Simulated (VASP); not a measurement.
Crystal: SrVO3.

```
O V Sr
1.0
     3.99714    0.00000    0.00000
     0.00000    3.99714    0.00000
     0.00000    0.00000    3.99714
O V Sr
3 1 1
Direct
  0.50000 0.50000 0.00000
  0.00000 0.50000 0.50000
  0.50000 0.00000 0.50000
  0.50000 0.50000 0.50000
  0.00000 0.00000 0.00000
```

* Program: VASP 6.6.1
* Task: relaxation of cell and atoms
* Functional: PBEsol
* Potentials or basis: VASP PAW PBE potentials, release 64 (O, V_sv, Sr_sv)
* Cutoff: 600 eV
* k mesh: 5 × 5 × 5
* Occupations: fermi-dirac, width 0.1 eV
* Spin: no spin polarisation

At the start: pressure -20.2 GPa; volume 12.77 Å³/atom.

Q: How do energy, volume and symmetry change on relaxing?

A: Over 6 steps the energy falls by 118.9 meV/atom and the volume is 11.12 Å³/atom (-13.0 %); space group Pm-3m (No. 221, to 0.1 Å) before and after.

The path:
| step | energy change (eV) | largest force (eV/Å) | pressure (GPa) | volume (Å³) |
| --- | --- | --- | --- | --- |
| 1 | 0.0000 | 0.0000 | -20.21 | 63.86 |
| 2 | -0.1875 | 0.0000 | 26.17 | 50.10 |
| 3 | -0.5946 | 0.0000 | -0.38 | 55.68 |
| 4 | -0.5947 | 0.0000 | 0.18 | 55.53 |
| 5 | -0.5947 | 0.0000 | -0.15 | 55.62 |
| 6 | -0.5947 | 0.0000 | 0.00 | 55.58 |

Final structure:
```yaml
crystal:
  lattice:
    - [3.81620, 0.00000, 0.00000]
    - [0.00000, 3.81620, 0.00000]
    - [0.00000, 0.00000, 3.81620]
  atoms:
    - { symbol: O, position: [0.50000, 0.50000, 0.00000] }
    - { symbol: O, position: [0.00000, 0.50000, 0.50000] }
    - { symbol: O, position: [0.50000, 0.00000, 0.50000] }
    - { symbol: V, position: [0.50000, 0.50000, 0.50000] }
    - { symbol: Sr, position: [0.00000, 0.00000, 0.00000] }
```

Caveat: the PAW data sets were made with another functional, which shifts forces and pressure a little; an odd number of electrons without spin polarisation forces a metal; a magnetic or distorted state may lie lower; the run has no spin polarisation.

The PBEsol cell relaxation behind this (5 atoms in its input) took 12 min (wall time) on one MPI rank of Intel Xeon 8259CL. The command was `mpirun -np 1 vasp_std > vasp.out`. The host was shared with other jobs.
